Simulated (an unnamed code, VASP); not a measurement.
## One calculation of InSb2, two programs

INCAR

```
SYSTEM = InSb2
PREC = Accurate ; ENCUT = 600
EDIFF = 1E-6 ; ISMEAR = 0
SIGMA = 0.1 ; LREAL = .False.
LASPH = .True. ; NELM = 100
ALGO = Normal ; ISIF = 3
LWAVE = .False. ; LCHARG = .False.
GGA = PE ; IBRION = 2
NSW = 90 ; EDIFFG = -0.04
```

The input KPOINTS:

```
regular mesh
0
Gamma
  6 6 6
  0 0 0
```

Contents of POSCAR:

```
InSb2
1.0
    2.9923166180      1.7276148049      6.0314653396
   -2.9923166180      1.7276148049      6.0314653396
    0.0000000000     -3.4552296098      6.0314653396
In Sb
2 4
Direct
    0.1307571093      0.1307571093      0.1307571093
    0.8692428907      0.8692428907      0.8692428907
    0.5000000000      0.5000000000      0.0000000000
    0.0000000000      0.5000000000      0.5000000000
    0.5000000000      0.0000000000      0.5000000000
    0.5000000000      0.5000000000      0.5000000000
```

Input for the unnamed code:

```yaml
crystal:
  lattice:
    - [2.992316618, 1.7276148049, 6.0314653396]
    - [-2.992316618, 1.7276148049, 6.0314653396]
    - [0.0, -3.4552296098, 6.0314653396]
  atoms:
    - { symbol: In, position: [0.1307571093, 0.1307571093, 0.1307571093] }
    - { symbol: In, position: [0.8692428907, 0.8692428907, 0.8692428907] }
    - { symbol: Sb, position: [0.5, 0.5, 0.0] }
    - { symbol: Sb, position: [0.0, 0.5, 0.5] }
    - { symbol: Sb, position: [0.5, 0.0, 0.5] }
    - { symbol: Sb, position: [0.5, 0.5, 0.5] }
basis:
  ecutwfc: 420
kpoints:
  mp_grid: { grid: [6, 6, 6] }
hamiltonian:
  xc: pbe
scf:
  occupations: { method: gaussian, width: 0.1 }
  lower_state_search: "off"
output:
  forces: true
  stress: true
  eigenvalues: true
relax:
  adjacent_minimum: "off"
  f_tol: 0.04
  max_steps: 70
  cell: { stress_tol: 0.4 }
```

Change from the starting cell: species swapped into the TbCo2 type (R-3m, No. 166).

Alike in both runs: task relaxation of cell and atoms; functional PBE; k mesh 6 × 6 × 6; occupations gaussian, width 0.1 eV; no spin polarisation.

```csv
,VASP,unnamed code
version,VASP 6.6.1,unnamed code
potentials or method,"VASP PAW PBE potentials, release 64 (In_d, Sb)","scalar-relativistic, plane waves, PAW"
plane-wave cutoff (eV),600,420
valence electrons in the cell,46,86
```

|  | VASP | unnamed code | unnamed code less VASP |
| --- | --- | --- | --- |
| gap on the k mesh at the Fermi level, each at its own relaxed structure (eV) | none | none | - |
| relaxed volume (Å³/atom) | 30.91 | 30.92 | +0.015 |
| relaxed length of the cell vector where the two differ most in proportion (Å) | 6.408 | 6.394 | -0.0136 |

A gap of «none» marks a metal or a gap that the smearing closes. VASP's potentials hold 46 valence electrons a cell and the unnamed code's 86, so a difference there can come from the potentials and not from the codes.

Spin-orbit coupling is off throughout.

Run times:

|  | unnamed code | VASP |
| --- | --- | --- |
| wall time | 98 s | not given |
| run on | 1 thread | 1 core |
| processor | Arm Neoverse V2 | Intel Xeon 8259CL |
| launch command | `dft run input.yaml --threads 1 --pin off --max-ram 2560MiB --backend cpu --events-out ev --progress --plain --runs-dir out` | `mpirun -np 1 vasp_std > vasp.out` |

Each run was timed once on a host shared with other jobs, which can slow it. The unnamed code's time covers its whole relaxation, of 6 steps. The unnamed code was a development build. These times show the scale of the cost.
